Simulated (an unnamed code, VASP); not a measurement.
**One calculation of C, two programs**

```
CELL_PARAMETERS angstrom
1.29584 -2.24440 0.00000
1.29584 2.24440 0.00000
0.00000 0.00000 9.14872
ATOMIC_POSITIONS crystal
C 0.08333 0.91667 0.75030
C 0.58333 0.41667 0.24970
C 0.91667 0.08333 0.24970
C 0.41667 0.58333 0.75030
```

Change from the starting cell: volume 13.304 Å^3 an atom, stretch along a over the lengths across it, relative to the relaxed cell 1.0000.

Alike in both runs: task single point; functional PBE; k mesh 21 × 21 × 6; occupations gaussian, width 0.15 eV; no spin polarisation.

|  | VASP | unnamed code |
| --- | --- | --- |
| version | VASP 6.6.1 | unnamed code |
| potentials or method | VASP PAW PBE potentials, release 64 (C) | scalar-relativistic, plane waves, PAW |
| plane-wave cutoff (eV) | 520 | 520 |
| valence electrons in the cell | 16 | 16 |

The unnamed code gave:

- gap on the k mesh at the Fermi level (eV): none
- pressure (GPa): -24.1
- traceless stress, the component that is largest in VASP (GPa): 24.03

Estimate VASP's values.

gap on the k mesh at the Fermi level (eV): none; pressure (GPa): -23.8; traceless stress, the component that is largest in VASP (GPa): 23.76.

A gap of «none» marks a metal or a gap that the smearing closes.

Cost of the runs:

|  | VASP | unnamed code |
| --- | --- | --- |
| wall time | not given | 14 s |
| run on | 1 core | 2 threads |
| processor | Intel Xeon 6975P-C (Granite Rapids) | Arm Neoverse V1 |
| launch command | `mpirun -np 1 vasp_std > vasp.out` | `dft run input.yaml --threads 2 --pin off --max-ram 4096MiB --backend cpu --events-out ev --progress --plain --runs-dir out` |

Each run was timed once on a host shared with other jobs, which can slow it. A run may also have computed things that aren't shown. The unnamed code was a development build.
